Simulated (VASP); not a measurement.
Ni:

```
Ni
1.0
     0.00000    1.71044    1.71044
     1.71044    0.00000    1.71044
     1.71044    1.71044    0.00000
Ni
1
Direct
  0.00000 0.00000 0.00000
```

Base run:

```yaml
Program: VASP 6.6.1
Functional: LDA
Potentials_or_basis: VASP PAW LDA potentials, release 64 (Ni)
Cutoff: 600 eV
k_mesh: 16 × 16 × 16
Occupations: gaussian, width 0.3 eV
Spin: no spin polarisation
```

Its results: band gap on the k mesh zero (bands 5 and 6 overlap by 1.09 eV); pressure 0.1 GPa.

The run is repeated on the same cell with these changes: occupations from gaussian, width 0.3 eV to gaussian, width 0.6 eV. What comes out?

Band gap on the k mesh zero (bands 5 and 6 overlap by 1.09 eV); pressure 1.5 GPa.

Caveats: so wide a smearing shifts energies and pressures; the run has no spin polarisation.

Of two timed runs behind this (LDA single point), the shorter took 14 s of wall time and the longer 20 s, on one MPI rank of Intel Xeon (Emerald Rapids) or Intel Xeon 8481C. The hosts were shared, so the times are rough.
